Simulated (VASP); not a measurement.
WSe2: single point with PBEsol+D3(BJ)

WSe2, a slab with vacuum:

```xyz
3
Lattice="3.2573 0.0000 0.0000 -1.6287 2.8209 0.0000 0.0000 0.0000 24.6800" Properties=species:S:1:pos:R:3 pbc="T T T"
Se    1.6287    0.9403    7.7161
Se    1.6287    0.9403   11.0653
W     0.0000    1.8806    9.3901
```

- Program: VASP 6.6.1
- Task: single point
- Functional: PBEsol
- Dispersion: D3(BJ)
- Potentials or basis: VASP PAW PBE potentials, release 64 (Se, W_sv)
- Cutoff: 400 eV
- k mesh: 12 × 12 × 1
- Occupations: gaussian, width 0.04 eV
- Spin: no spin polarisation
- Dipole correction: yes
- Further INCAR settings: ALGO = Normal; EDIFF = 1e-06; NBANDS = 20; NELMDL = -8

```json
{"Largest force": "0.064 eV/Å", "Band gap on the k mesh": "1.68 eV (least direct gap 1.74 eV)", "Dispersion energy per atom": "-0.289 eV"}
```

Forces in eV/Å, atoms in the order of the input:
```
Se   0.000  0.000 -0.064
Se   0.000  0.000  0.048
W    0.000  0.000  0.016
```

Levels at points of the mesh, in eV from the valence-band top:
```
           k point  band 11  band 12  band 13  band 14  band 15  band 16
(0.00, 0.00, 0.00)    -1.15    -1.15    -0.45     3.10     3.10     3.29
(0.50, 0.00, 0.00)    -2.21    -1.04    -0.82     2.58     2.89     3.78
```

It took 2.1 min on 1 thread of AMD EPYC 7R43 64-Core Processor (Zen 3) (shared host), peak memory 0.27 GiB.

Caveat: the PAW data sets were made with another functional, which shifts forces and pressure a little; spin-orbit coupling is left out, which moves the levels of the heavy elements.
